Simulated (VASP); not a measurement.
AlGaN2, 4 atoms in the cell. It takes space group P-4m2 (No. 115, tetragonal). Conventional cell: a = 2.982 Å, b = 2.982 Å, c = 4.422 Å, α = 90.00°, β = 90.00°, γ = 90.00°. Within 2.4 Å of Al (site symmetry -4m2) lie 4 N at 1.83 Å. Ga (site symmetry -4m2) has 4 N at 1.89 Å within 2.5 Å. Within 2.4 Å of N (site symmetry 2mm) lie 2 Al at 1.83 Å and 2 Ga at 1.89 Å.  This cell differs from its parent crystal: strain -0.050 along x and y, +0.000 along z.

| Quantity | Value |
| --- | --- |
| Program | VASP 6.6.1 |
| Task | single point |
| Functional | r2SCAN |
| Potentials or basis | VASP PAW PBE potentials, release 64 (Al, Ga_d, N) |
| Cutoff | 520 eV |
| k mesh | 8 × 8 × 6 |
| Occupations | gaussian, width 0.05 eV |
| Spin | no spin polarisation |
| Dipole correction | no |
| Further INCAR settings | ALGO = Normal; EDIFF = 1e-06; NBANDS = 21 |

Potentials or basis: VASP PAW PBE potentials, release 64 (Al, Ga_d, N).

The run is started by

```bash
$ cat potpaw_PBE.64/Al/POTCAR potpaw_PBE.64/Ga_d/POTCAR potpaw_PBE.64/N/POTCAR > POTCAR
$ cp INCAR.step1 INCAR
$ mpirun -np 1 vasp_std > vasp.out
$ cp INCAR.step2 INCAR
$ mpirun -np 1 vasp_std > vasp.out
```

Hardware: 1 thread of Intel Xeon 8481C, on a shared host.

**Question.** How long does it take, and how much memory?

**Answer.** It took 83 s on 1 thread of Intel Xeon 8481C (shared host), peak memory 0.2 GiB. Counts: k points 60.
